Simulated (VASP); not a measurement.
# P (P6_3/mmc) in VASP: further runs

The runs below take P through single point, relaxation of shape and atoms at fixed volume, with PBE.

Everything below comes from runs of VASP 6.6.1. Logs are shortened: lines on timing, memory, paths and dates and some standing lists are left out, and cuts for length are marked.

**1. The cell of the first run**

The structure is hexagonal, space group P6_3/mmc (No. 194). Conventional cell: a = 2.706 Å, b = 2.706 Å, c = 4.582 Å, α = 90.00°, β = 90.00°, γ = 120.00°. P (site symmetry -6m2) has 12 P at 2.71 to 2.77 Å within 3.6 Å.

This isn't the form of P at room conditions, which is orthorhombic.

**2. Single point, PBE**

INCAR reads:

```
SYSTEM = P
PREC = Accurate ; ENCUT = 520
EDIFF = 1E-6 ; ISMEAR = -1
SIGMA = 0.05 ; LREAL = .False.
LASPH = .True. ; NELM = 100
ALGO = Normal ; ISIF = 2
LWAVE = .False. ; LCHARG = .True.
GGA = PE ; LELF = .True.
LVHAR = .True. ; NBANDS = 12
```

KPOINTS reads:

```
Automatic mesh
0
Gamma
  17 17 10
  0 0 0
```

POSCAR reads:

```
P
1.0
    2.7055106042      0.0000000000      0.0000000000
   -1.3527553021      2.3430409135      0.0000000000
    0.0000000000      0.0000000000      4.5817178504
P
2
Direct
    0.3333333333      0.6666666667      0.2500000000
    0.6666666667      0.3333333333      0.7500000000
```

Potentials or basis: VASP PAW PBE potentials, release 64 (P).

Run with:

```console
$ cat potpaw_PBE.64/P/POTCAR > POTCAR
$ mpirun -np 1 vasp_std > vasp.out
```

OUTCAR:

```text
SYSTEM = P
   PREC = Accurate
   ENCUT = 520
   EDIFF = 1E-6
   ISMEAR = -1
   LREAL = .False.
   LASPH = .True.
   NELM = 100
   ISIF = 2
   GGA = PE

 ion  position               nearest neighbor table
   1  0.333  0.667  0.250-   2 2.77   2 2.77   2 2.77   2 2.77   2 2.77   2 2.77
   2  0.667  0.333  0.750-   1 2.77   1 2.77   1 2.77   1 2.77   1 2.77   1 2.77

  LATTYP: Found a hexagonal cell.
 ALAT       =     2.7055106042
 C/A-ratio  =     1.6934762123

  Lattice vectors:

 A1 = (   2.7055106042,   0.0000000000,   0.0000000000)
 A2 = (  -1.3527553021,   2.3430409135,   0.0000000000)
 A3 = (   0.0000000000,   0.0000000000,   4.5817178504)

Analysis of symmetry for initial positions (statically):
=====================================================================
 Subroutine PRICEL returns:
 Original cell was already a primitive cell.

 Routine SETGRP: Setting up the symmetry group for a
 hexagonal supercell.

 Subroutine GETGRP returns: Found 24 space group operations
 (whereof 12 operations were pure point group operations)
 out of a pool of 24 trial point group operations.

The static configuration has the point symmetry D_3d.
 The point group associated with its full space group is D_6h.

Analysis of symmetry for dynamics (positions and initial velocities):
=====================================================================
 Subroutine PRICEL returns:
 Original cell was already a primitive cell.

 Routine SETGRP: Setting up the symmetry group for a
 hexagonal supercell.

 Subroutine GETGRP returns: Found 24 space group operations
 (whereof 12 operations were pure point group operations)
 out of a pool of 24 trial point group operations.

The dynamic configuration has the point symmetry D_3d.
 The point group associated with its full space group is D_6h.

 Subroutine INISYM returns: Found 24 space group operations
 (whereof 12 operations are pure point group operations),
 and found     1 'primitive' translations

----------------------------------------------------------------------------------------

                                     Primitive cell

  volume of cell :      29.0441

  direct lattice vectors                    reciprocal lattice vectors
     2.705510604  0.000000000  0.000000000     0.369615997  0.213397895  0.000000000
    -1.352755302  2.343040913  0.000000000     0.000000000  0.426795791  0.000000000
     0.000000000  0.000000000  4.581717850     0.000000000  0.000000000  0.218258748

  length of vectors
     2.705510604  2.705510604  4.581717850     0.426795791  0.426795791  0.218258748

  position of ions in fractional coordinates (direct lattice)
     0.333333333  0.666666667  0.250000000
     0.666666667  0.333333333  0.750000000

  ion indices of the primitive-cell ions
   primitive index   ion index
                 1           1
                 2           2

----------------------------------------------------------------------------------------

 KPOINTS: Automatic mesh

Automatic generation of k-mesh.
 Grid dimensions read from file:
 generate k-points for:   17   17   10

 Generating k-lattice:

  Cartesian coordinates                     Fractional coordinates (reciprocal lattice)
     0.021742117  0.012552817  0.000000000     0.058823529 -0.000000000  0.000000000
     0.000000000  0.025105635  0.000000000     0.000000000  0.058823529  0.000000000
     0.000000000  0.000000000  0.021825875     0.000000000  0.000000000  0.100000000

  Length of vectors
     0.025105635  0.025105635  0.021825875

  Shift w.r.t. Gamma in fractional coordinates (k-lattice)
     0.000000000  0.000000000  0.000000000

 Subroutine IBZKPT returns following result:
 ===========================================

 Found    198 irreducible k-points:

 Following reciprocal coordinates:
            Coordinates               Weight
  0.000000  0.000000  0.000000      1.000000
  0.058824  0.000000  0.000000      6.000000
  0.117647 -0.000000  0.000000      6.000000
  0.176471  0.000000  0.000000      6.000000
  0.235294 -0.000000  0.000000      6.000000
  0.294118  0.000000  0.000000      6.000000
[... 16 lines left out ...]
  0.411765  0.117647  0.000000     12.000000
  0.176471  0.176471  0.000000      6.000000
 [... further k-points ...]
   k-points           NKPTS =    198   k-points in BZ     NKDIM =    198   number of bands    NBANDS=     12
   number of dos      NEDOS =    301   number of ions     NIONS =      2
   total plane-waves  NPLWV =  14400
   dimension x,y,z NGX =    20 NGY =   20 NGZ =   36
   dimension x,y,z NGXF=    40 NGYF=   40 NGZF=   72
   ions per type =               2
   NGX,Y,Z   is equivalent  to a cutoff of  12.29, 12.29, 13.06 a.u.
   NGXF,Y,Z  is equivalent  to a cutoff of  24.58, 24.58, 26.12 a.u.
 SYSTEM =  P
   PREC   = accura    normal or accurate (medium, high low for compatibility)
   ISTART =      0    job   : 0-new  1-cont  2-samecut
   ICHARG =      2    charge: 1-file 2-atom 10-const
   ISPIN  =      1    spin polarized calculation?
   LNONCOLLINEAR =      F non collinear calculations
   LSORBIT =      F    spin-orbit coupling
   LASPH  =      T    aspherical Exc in radial PAW
   ENCUT  =  520.0 eV  38.22 Ry    6.18 a.u.   5.03  5.03  8.52*2*pi/ulx,y,z
   NELM   =    100;   NELMIN=  2; NELMDL= -5     # of ELM steps
   EDIFF  = 0.1E-05   stopping-criterion for ELM
   LREAL  =      F    real-space projection
   EDIFFG = 0.1E-04   stopping-criterion for IOM
   NSW    =      0    number of steps for IOM
   IBRION =     -1    ionic relax: 0-MD 1-quasi-New 2-CG
   NFREE  =      0    steps in history (QN), initial steepest desc. (CG)
   ISIF   =      2    stress and relaxation
   ISYM   =      2    0-nonsym 1-usesym 2-fastsym
   POTIM  = 0.5000    time-step for ionic-motion
   TEBEG  =    0.0;   TEEND  =   0.0 temperature during run
   PSTRESS=    0.0 pullay stress
   NELECT =      10.0000    total number of electrons
   NUPDOWN=      -1.0000    fix difference up-down
   EMIN   =  10.00;   EMAX   =-10.00  energy-range for DOS
   EFERMI =   0.00;   METHOD = LEGACY
   ISMEAR =    -1;   SIGMA  =   0.05  broadening in eV -4-tet -1-fermi 0-gaus
   EFERMI_NEDOS =   21; number of points for ismear=-14 and -15
   IALGO  =     38    algorithm
   IMIX   =      4    mixing-type and parameters
     AMIX     =   0.40;   BMIX     =  1.00
     AMIX_MAG =   1.60;   BMIX_MAG =  1.00
  volume/ion in A,a.u.               =      14.52        98.00
  Fermi-wavevector in a.u.,A,eV,Ry     =   1.147420  2.168309 17.913053  1.316572
  Thomas-Fermi vector in A             =   2.284100
   LORBIT       =      0    0 simple, 1 ext, 2 COOP (PROOUT), +10 PAW based schemes
   GGA     = PE    functional components
   LHFCALC =     F    Hartree Fock is set to
   AEXX    =    0.0000 exact exchange contribution
   IVDW    =     0    specifies the selected vdW correction
   LEPSILON=     F    determine dielectric tensor
   LRPA    =     F    only Hartree local field effects (RPA)
 non-spin polarized calculation
  energy-cutoff  :      520.00
  volume of cell :       29.04
 maximum number of plane-waves:       802
 NGX is ok and might be reduce to    20

 number of electron      10.0000001 magnetization

 Free energy of the ion-electron system (eV)
  ---------------------------------------------------
  ext. energy  EPLUGINS =         0.00000000
  ---------------------------------------------------
  free energy    TOTEN  =        -9.13185514 eV

  energy without entropy =       -9.12574331  energy(sigma->0) =       -9.12879923

 E-fermi :   9.8576     XC(G=0): -11.4856

 val. band max:        9.8431586793   @ k =   0.4118   0.1765   0.2000
 cond. band min:       9.8706574359   @ k =   0.2353   0.2353   0.0000
 fundamental gap:      0.0274987566
 Fermi energy:         9.8575595958

 k-point     1 :       0.0000    0.0000    0.0000
  band No.  band energies     occupation
      1      -6.5469      2.00000
      2      -1.1866      2.00000
      3       1.6773      2.00000
      4      14.9929      0.00000
      5      14.9929      0.00000
      6      16.0288      0.00000
      7      16.6419      0.00000
      8      16.6419      0.00000
      9      20.2904      0.00000
     10      20.7183      0.00000
     11      21.6564      0.00000
     12      21.6564      0.00000

 k-point     2 :       0.0588    0.0000    0.0000
  band No.  band energies     occupation
      1      -6.4584      2.00000
      2      -1.1014      2.00000
      3       1.7617      2.00000
      4      14.0998      0.00000
      5      14.6152      0.00000
      6      15.9902      0.00000
      7      16.2936      0.00000
      8      16.7383      0.00000
      9      20.3302      0.00000
     10      20.9030      0.00000
     11      21.6580      0.00000
     12      21.7611      0.00000

 k-point     3 :       0.1176   -0.0000    0.0000
  band No.  band energies     occupation
      1      -6.1934      2.00000
      2      -0.8469      2.00000
      3       2.0143      2.00000
      4      12.2659      0.00000
      5      13.8686      0.00000
      6      15.3026      0.00000
      7      15.8299      0.00000
      8      16.6651      0.00000
      9      19.2477      0.00000
     10      21.2951      0.00000
     11      22.3788      0.00000
     12      22.5972      0.00000
[... 286 lines left out ...]
 k-point    23 :       0.4118    0.1176    0.0000
  band No.  band energies     occupation
      1      -0.9781      2.00000
      2       0.9280      2.00000
      3       4.6441      2.00000
      4       6.2027      2.00000
      5       6.7671      2.00000
      6       8.5449      2.00000
      7       9.3018      1.99997
      8      12.7452      0.00000
      9      16.9592      0.00000
     10      17.6168      0.00000
     11      22.4198      0.00000
     12      22.4319      0.00000

 k-point    24 :       0.1765    0.1765    0.0000
  band No.  band energies     occupation
      1      -4.1833      2.00000
      2       1.0321      2.00000
      3       3.9225      2.00000
      4       7.1409      2.00000
      5       8.3429      2.00000
      6      12.0609      0.00000
      7      12.7266      0.00000
      8      13.4716      0.00000
      9      18.0163      0.00000
     10      20.4959      0.00000
     11      21.3653      0.00000
     12      21.3688      0.00000

 [... further k-points ...]

------------------------ aborting loop because EDIFF is reached ----------------------------------------

  FORCE on cell =-STRESS in cart. coord.  units (eV):
  Direction    XX          YY          ZZ          XY          YZ          ZX
  --------------------------------------------------------------------------------------
  -------------------------------------------------------------------------------------
  Total       -0.0368316     -0.0368316     -0.0325775     -0.0000000      0.0000000      0.0000000
  in kB       -2.0317664     -2.0317664     -1.7970956     -0.0000000      0.0000000      0.0000000
  external PRESSURE =      -1.9535428 kB  Pullay stress =       0.0000000 kB

 VOLUME and BASIS-vectors are now :
 -----------------------------------------------------------------------------
  energy-cutoff  :      520.00
  volume of cell :       29.04
      direct lattice vectors                 reciprocal lattice vectors
     2.705510604  0.000000000  0.000000000     0.369615997  0.213397895  0.000000000
    -1.352755302  2.343040913  0.000000000     0.000000000  0.426795791  0.000000000
     0.000000000  0.000000000  4.581717850     0.000000000  0.000000000  0.218258748

 POSITION                                       TOTAL-FORCE (eV/Angst)
 -----------------------------------------------------------------------------------
     -0.00000      1.56203      1.14543        -0.000000     -0.000000      0.000000
      1.35276      0.78101      3.43629         0.000000      0.000000      0.000000
 -----------------------------------------------------------------------------------
    total drift:                               -0.000000      0.000000      0.000000

  FREE ENERGIE OF THE ION-ELECTRON SYSTEM (eV)
  ---------------------------------------------------
  free  energy   TOTEN  =        -9.1318551436 eV

  energy  without entropy=       -9.1257433149  energy(sigma->0) =       -9.12879923
```

Run time: 30 s. Hardware: 1 thread of Intel Xeon Platinum 8259CL at 2.50GHz (Skylake/Cascade Lake), shared host; peak memory 0.17 GiB.

Results:

```yaml
Free_energy: -9.1319 eV
Pressure: -0.2 GPa
Band_gap_on_the_k_mesh: zero (bands 5 and 6 overlap by 10.50 eV)
```

Levels at points of the mesh, in eV from the Fermi level:
```
           k point  band 1  band 2  band 3  band 4  band 5  band 6  band 7  band 8  band 9  band 10
(0.00, 0.00, 0.00)  -16.40  -11.04   -8.18    5.14    5.14    6.17    6.78    6.78   10.43    10.86
(0.00, 0.00, 0.50)  -14.77  -14.77   -1.52   -1.52    6.03    6.03    6.03    6.03   11.35    11.35
```

(Continued in part 2 of 2.)

The gap in the log of VASP goes by the Fermi energy; the results here count the filled bands.